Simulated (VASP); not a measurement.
Runs of VASP 6.6.1 on V2N3. The structure is that of space group P-3m1 (No. 164), or close to it. The cells are those of the table. 

```tsv
cell	gap on the mesh (eV)	pressure (GPa)	largest force (eV/Å)
a = 2.905, b = 2.905, c = 6.196 Å, angles 90.0, 90.0, 120.0°, 5 atoms	none	-20.4	0.42
a = 2.947, b = 2.947, c = 6.196 Å, angles 90.0, 90.0, 120.0°, 5 atoms	none	-25.4	0.47
a = 2.926, b = 2.926, c = 6.196 Å, angles 90.0, 90.0, 120.0°, 5 atoms	none	(a)	(b)
a = 2.863, b = 2.863, c = 6.196 Å, angles 90.0, 90.0, 120.0°, 5 atoms	none	-14.3	0.34
```

Alike in all rows: task single point; level PBEsol; potentials or basis VASP PAW PBE potentials, release 64 (V_sv, N); no spin polarisation; k mesh 18 × 18 × 8; cutoff (eV) 520; smearing gaussian 0.15 eV.

Q: Estimate the missing entries.

A: (a) -23.1; (b) 0.45.

Caveats: the PAW data sets were made with another functional, which shifts forces and pressure a little; the run has no spin polarisation.

A gap of «none» marks levels without a gap at the run's occupations.

Run times: 4 timed runs behind this (PBEsol single point; inputs of 5 atoms) took 4.3 to 4.8 min of wall time each, on one MPI rank of Intel Xeon 6975P-C. Launch command: `mpirun -np 1 vasp_std > vasp.out`. The hosts were shared, so the times are rough.
